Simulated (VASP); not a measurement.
A run of VASP 6.6.1:

File POSCAR:

```
CdSe
1.0
    4.3407184386      0.0000000000      0.0000000000
   -2.1703592193      3.7591724385      0.0000000000
    0.0000000000      0.0000000000      7.0766648688
Cd Se
2 2
Direct
    0.3333333333      0.6666666667      0.0045236758
    0.6666666667      0.3333333333      0.5045236758
    0.3333333333      0.6666666667      0.3804763242
    0.6666666667      0.3333333333      0.8804763242
```

The input INCAR.step1:

```
ALGO = Normal
EDIFF = 1E-4
ENCUT = 520
GGA = PE
ISMEAR = 0
LASPH = True
LCHARG = False
LREAL = False
LWAVE = True
NBANDS = 26
NELM = 60
PREC = Accurate
SIGMA = 0.01
```

File INCAR.step2:

```
ALGO = Normal
EDIFF = 1E-7
ENCUT = 520
ISIF = 2
ISMEAR = 0
ISTART = 1
LASPH = True
LCHARG = False
LMIXTAU = True
LREAL = False
LWAVE = False
METAGGA = R2SCAN
NBANDS = 26
NELM = 60
PREC = Accurate
SIGMA = 0.01
```

The input KPOINTS:

```
k-points
0
Gamma
  12 12 4
```

Potentials or basis: VASP PAW PBE potentials, release 64 (Cd, Se).

Launch:

```sh
$ cat potpaw_PBE.64/Cd/POTCAR potpaw_PBE.64/Se/POTCAR > POTCAR
$ cp INCAR.step1 INCAR
$ mpirun -np 1 vasp_std > vasp.out
$ cp INCAR.step2 INCAR
$ mpirun -np 1 vasp_std > vasp.out
```

Hardware: 1 thread of Intel(R) Xeon(R) Platinum 8488C (Sapphire Rapids), with other jobs on the host.

How long does it take, and how much memory?

It took 8.2 min on 1 thread of Intel(R) Xeon(R) Platinum 8488C (Sapphire Rapids), with other jobs on the host, peak memory 0.33 GiB. Counts: k points 57.
